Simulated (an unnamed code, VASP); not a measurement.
# Two plane-wave programs on Sc

```
Sc
1.0
     3.22691    0.00000    0.00000
    -1.61345    2.79458    0.00000
     0.00000    0.00000    5.00943
Sc
2
Direct
  0.33333 0.66667 0.25000
  0.66667 0.33333 0.75000
```

Alike in both runs: task single point; functional LDA; k mesh 11 × 11 × 6; occupations fermi-dirac, width 0.1 eV; no spin polarisation.

```csv
,VASP,unnamed code
version,VASP 6.6.1,unnamed code
potentials or method,"VASP PAW LDA potentials, release 64 (Sc_sv), cutoff 500 eV","plane waves (420 eV) with PAW, scalar-relativistic"
valence electrons in the cell,22,22
```

```tsv
	VASP	unnamed code	unnamed code less VASP
pressure (GPa)	0.1	0.0	-0.08
```

LDA's correlation is that of Perdew and Zunger in VASP and of Perdew and Wang (1992) in the unnamed code.

Run times:

- unnamed code: 0.89 s of wall time on 2 threads of an Arm Neoverse V2, started by `dft run input.yaml --threads 2 --pin off --max-ram 5120MiB --backend cpu --events-out ev --progress --plain --runs-dir out`.

Each run was timed once on a host shared with other jobs, which can slow it. A time includes anything else that the run computed. The unnamed code was a development build. These times show the scale of the cost.
